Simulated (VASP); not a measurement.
## ZnSe: single point with PBE

The system is ZnSe.

```
CELL_PARAMETERS angstrom
0.00000 5.66746 5.66746
5.66746 0.00000 5.66746
2.83373 2.83373 0.00000
ATOMIC_POSITIONS crystal
Zn 0.00274 0.99539 0.00321
Zn 0.99957 0.50021 0.99634
Zn 0.49554 0.00117 0.00215
Zn 0.50365 0.50037 0.98938
Se 0.12409 0.12706 0.25722
Se 0.12659 0.62249 0.25352
Se 0.62721 0.12317 0.24392
Se 0.62244 0.62953 0.24704
```

```json
{"Program": "VASP 6.6.1", "Task": "single point", "Functional": "PBE", "Potentials or basis": "VASP PAW PBE potentials, release 64 (Zn, Se)", "Cutoff": "400 eV", "k mesh": "3 × 3 × 3", "Occupations": "gaussian, width 0.05 eV", "Spin": "no spin polarisation", "Dipole correction": "no", "Further INCAR settings": "ALGO = Normal; EDIFF = 1e-06; NBANDS = 46"}
```

* Pressure: 2.4 GPa
* Largest force: 0.245 eV/Å
* Band gap on the k mesh: 1.26 eV

Forces in eV/Å, atoms in the order of the input:
```
Zn   0.163  0.046  0.007
Zn   0.170  0.040 -0.038
Zn  -0.060 -0.070  0.190
Zn   0.065  0.118 -0.165
Se  -0.140 -0.151 -0.118
Se  -0.129 -0.070  0.069
Se   0.172  0.038  0.047
Se  -0.240  0.049  0.009
```

Stress tensor (GPa, compression positive):
```
 2.59  0.52 -0.12
 0.52  2.61 -0.30
-0.12 -0.30  1.95
```

Levels at points of the mesh, in eV from the valence-band top:
| k point | band 33 | band 34 | band 35 | band 36 | band 37 | band 38 | band 39 | band 40 |
| --- | --- | --- | --- | --- | --- | --- | --- | --- |
| (0.00, 0.00, 0.00) | -0.86 | -0.04 | -0.03 | 0.00 | 1.26 | 2.50 | 2.53 | 2.95 |

It took 89 s on 1 thread of Intel(R) Xeon(R) Platinum 8488C (Sapphire Rapids), with other jobs on the host, peak memory 0.29 GiB.

Caveat: the k points lie up to 0.52 Å⁻¹ apart. Expect the measured gap to be larger: semilocal functionals such as PBE lack the derivative discontinuity.
